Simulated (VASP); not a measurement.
## Zn36HO36 (a cell with a defect): single point with PBE

The system is Zn36HO36 (a cell with a defect).

```
Zn O H
1.0
     9.83974    0.00000    0.00000
    -4.91987    8.52147    0.00000
     0.00000    0.00000   10.58810
Zn O H
36 36 1
Direct
  0.22209 0.10936 0.25064
  0.11875 0.22820 0.00049
  0.22247 0.10953 0.74966
  0.11187 0.22044 0.50035
  0.22030 0.44238 0.25191
  0.10709 0.55183 0.00066
  0.22100 0.44275 0.74680
  0.10955 0.55306 0.49976
  0.22026 0.77451 0.25193
  0.11873 0.88717 0.00049
  0.22097 0.77483 0.74678
  0.11186 0.88803 0.50035
  0.55495 0.11025 0.25188
  0.44536 0.22104 0.00020
  0.55512 0.10936 0.74903
  0.44367 0.22015 0.50067
  0.55496 0.44135 0.25188
  0.43196 0.53496 0.00431
  0.55515 0.44239 0.74902
  0.44376 0.55286 0.49901
  0.55354 0.77510 0.25113
  0.43179 0.89367 0.00432
  0.55520 0.77593 0.74020
  0.44374 0.88751 0.49899
  0.88905 0.11355 0.25501
  0.77618 0.22078 0.00165
  0.88965 0.11069 0.74728
  0.77686 0.22107 0.50114
  0.88796 0.44226 0.25060
  0.77621 0.55196 0.00164
  0.88810 0.44233 0.75036
  0.77687 0.55236 0.50113
  0.88903 0.77208 0.25502
  0.85491 0.92570 0.01787
  0.88965 0.77553 0.74726
  0.77796 0.88727 0.50056
  0.22202 0.10931 0.43894
  0.10957 0.21955 0.18893
  0.22160 0.10911 0.93993
  0.11141 0.22013 0.68929
  0.22151 0.44246 0.43977
  0.11025 0.55342 0.18916
  0.21889 0.44315 0.93645
  0.10944 0.55301 0.68860
  0.22149 0.77563 0.43978
  0.10955 0.88663 0.18893
  0.21878 0.77231 0.93643
  0.11140 0.88788 0.68928
  0.55518 0.10951 0.44002
  0.44369 0.22017 0.18876
  0.55513 0.10882 0.93898
  0.44416 0.22039 0.68987
  0.55519 0.44229 0.44002
  0.44367 0.55320 0.19027
  0.55518 0.44302 0.93897
  0.44398 0.55356 0.68886
  0.55603 0.77633 0.43921
  0.44363 0.88711 0.19028
  0.52617 0.76148 0.93733
  0.44395 0.88704 0.68884
  0.88849 0.10945 0.44170
  0.77663 0.21967 0.18979
  0.89305 0.11473 0.93823
  0.77724 0.22013 0.69023
  0.88786 0.44221 0.43914
  0.77665 0.55354 0.18979
  0.88618 0.44136 0.93958
  0.77726 0.55368 0.69023
  0.88849 0.77562 0.44170
  0.77955 0.88808 0.18952
  0.89307 0.77487 0.93820
  0.77765 0.88712 0.69116
  0.62164 0.80947 0.98763
```

| Property | Result |
| --- | --- |
| Program | VASP 6.6.1 |
| Task | single point |
| Functional | PBE |
| Potentials or basis | VASP PAW PBE potentials, release 64 (Zn, O, H) |
| Cutoff | 520 eV |
| k mesh | 1 × 1 × 1 |
| Occupations | fermi-dirac, width 0.01 eV |
| Spin | no spin polarisation |

- Largest force: 0.130 eV/Å

Forces on the atoms (eV/Å):
```
Zn   0.001  0.001 -0.001
Zn   0.003 -0.005  0.003
Zn   0.000  0.000  0.003
Zn  -0.001  0.002  0.003
Zn   0.002  0.000 -0.002
Zn   0.000  0.000 -0.001
Zn   0.003  0.002  0.001
Zn   0.002  0.000  0.000
Zn   0.002  0.002 -0.002
Zn  -0.003  0.005  0.003
Zn   0.003  0.001  0.001
Zn   0.000  0.000  0.002
Zn   0.000 -0.001  0.000
Zn   0.000  0.001 -0.001
Zn  -0.001 -0.004  0.002
Zn   0.000  0.001  0.001
Zn  -0.002  0.000  0.000
Zn  -0.003  0.008  0.000
Zn  -0.005  0.001  0.001
Zn  -0.001  0.007  0.003
Zn   0.007  0.004 -0.017
Zn   0.006 -0.006  0.000
Zn  -0.007 -0.004  0.051
Zn   0.006 -0.004  0.001
Zn   0.002  0.001  0.004
Zn   0.001 -0.004 -0.002
Zn  -0.002 -0.005  0.006
Zn  -0.001  0.000  0.003
Zn   0.001 -0.001 -0.001
Zn  -0.003  0.003 -0.002
Zn   0.001 -0.001  0.003
Zn  -0.001 -0.001  0.003
Zn   0.002  0.002  0.005
Zn   0.023  0.015  0.035
Zn  -0.006  0.002  0.007
Zn  -0.007 -0.003  0.006
O    0.001  0.002  0.001
O    0.000  0.002  0.000
O   -0.002  0.001  0.000
O    0.001  0.000  0.003
O   -0.001 -0.002  0.007
O    0.004 -0.001  0.000
O   -0.022  0.011 -0.018
O   -0.001 -0.005  0.000
O    0.001 -0.001  0.004
O   -0.002  0.002  0.001
O    0.002 -0.020 -0.019
O   -0.002  0.002  0.003
O    0.000 -0.001  0.005
O    0.003 -0.002  0.003
O    0.007  0.004 -0.007
O    0.002 -0.001  0.000
O    0.001 -0.001  0.002
O    0.002  0.002  0.006
O    0.007  0.001 -0.006
O   -0.003 -0.012 -0.002
O    0.000 -0.003 -0.005
O    0.003  0.002  0.002
O   -0.075 -0.046 -0.095
O   -0.008  0.006 -0.002
O   -0.001  0.003  0.012
O   -0.005 -0.002  0.002
O   -0.030  0.023 -0.021
O   -0.004  0.000  0.004
O   -0.002  0.000  0.002
O   -0.002 -0.003  0.001
O   -0.001 -0.001 -0.003
O    0.000 -0.005  0.003
O    0.000  0.000  0.009
O   -0.016 -0.009  0.029
O    0.010 -0.032 -0.019
O    0.003  0.003  0.002
H    0.111  0.063 -0.024
```

Levels at points of the mesh, in eV from the Fermi level:
```
           k point  band 320  band 321  band 322  band 323  band 324  band 325  band 326  band 327  band 328  band 329
(0.00, 0.00, 0.00)     -0.62     -0.62     -0.35     -0.26     -0.26      0.41      2.96      3.07      3.52      3.66
```

Run time: 14 min on 1 thread of AMD EPYC 7R43 64-Core Processor (Zen 3), on a shared host, peak memory 0.97 GiB.

Caveat: the k points lie up to 0.74 Å⁻¹ apart; the cell carries a net charge on a neutralising background, which shifts energy and pressure; the cell is charged against a uniform background, so pressure and absolute levels hang on convention.
